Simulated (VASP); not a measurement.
Runs of VASP 6.6.1 on SiC. Symmetry: Pm-3m, No. 221, cubic system. Conventional cell: a = 2.620 Å, b = 2.620 Å, c = 2.620 Å, α = 90.00°, β = 90.00°, γ = 90.00°. Si (site symmetry m-3m) has 8 C at 2.27 Å and 6 Si at 2.62 Å within 3.0 Å. C (site symmetry m-3m) has 8 Si at 2.27 Å and 6 C at 2.62 Å within 3.0 Å. 

```tsv
level	spin	k mesh	cutoff (eV)	smearing	grid for exact exchange (PRECFOCK)	share of exact exchange	screening parameter	gap on the mesh (eV)	pressure (GPa)	moment (μB)
HSE06	collinear	4 × 4 × 4	520	fermi-dirac 0.02 eV	Normal	0.25	0.2079 1/Å	none	-1.0	0.28
PBE	collinear, zero start	6 × 6 × 6	600	fermi-dirac 0.02 eV	-	-	-	none	3.8	(a)
PBE	off	6 × 6 × 6	600	fermi-dirac 0.02 eV	-	-	-	none	3.8	-
PBE	off	6 × 6 × 6	600	tetrahedron	-	-	-	none	(b)	-
PBE-based screened hybrid with 35 % exact exchange	off	4 × 4 × 4	520	fermi-dirac 0.02 eV	Normal	0.35	0.1 1/Å	none	-7.8	-
PBE	off	6 × 6 × 6	600	methfessel-paxton 0.001 eV	-	-	-	none	3.8	-
```

Alike in all rows: task single point; potentials or basis VASP PAW PBE potentials, release 64 (Si, C); cell as given.

Problem. Fill in the values left out.

Solution. (a) 0.00; (b) 2.9.

Caveats: all runs use coarse meshes; the structure was generated, so it needn't be the stable form of SiC; the PAW data sets were made with another functional, which shifts forces and pressure a little (at least some runs); a moment this small can come from the mesh or the smearing (at least some runs); tetrahedron occupations give inexact forces and stress in metals (at least some runs).

A gap of «none» marks levels without a gap at the run's occupations.

Run times: 6 timed runs behind this (inputs of 2 atoms) took 5.9 s to 1.7 min of wall time each (median 14 s), on one MPI rank of Intel Xeon Platinum 8259CL (Skylake/Cascade Lake). For example: PBE single point (4 runs), 5.9 to 17 s each; HSE06 single point, 1.7 min. Launch command: `mpirun -np 1 vasp_std > vasp.out`. This isn't a like-for-like benchmark. The hosts were shared with other jobs.
